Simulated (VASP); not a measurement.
Zr, 3 atoms in the cell. The cell holds a slab with vacuum, 3 atoms: a = 3.126 Å, b = 3.126 Å, c = 24.894 Å, α = 90.00°, β = 90.00°, γ = 120.00°. 

* Program: VASP 6.6.1
* Task: single point
* Functional: LDA
* Potentials or basis: VASP PAW LDA potentials, release 64 (Zr_sv)
* Cutoff: 400 eV
* k mesh: 12 × 12 × 1
* Occupations: methfessel-paxton, width 0.1 eV
* Spin: no spin polarisation
* Dipole correction: yes
* Further INCAR settings: ALGO = Normal; EDIFF = 1e-06; NBANDS = 25; NELMDL = -8

Potentials or basis: VASP PAW LDA potentials, release 64 (Zr_sv).

Command:

```sh
$ cat potpaw_LDA.64/Zr_sv/POTCAR > POTCAR
$ mpirun -np 1 vasp_std > vasp.out
```

Hardware: 1 thread of Intel(R) Xeon(R) Processor (Emerald Rapids) (shared host).

**Question.** Estimate the wall time of this run.

**Answer.** Run time: 2 min on 1 thread of Intel(R) Xeon(R) Processor (Emerald Rapids), on a shared host, peak memory 0.22 GiB. Counts: scf iterations 29, k points 19.
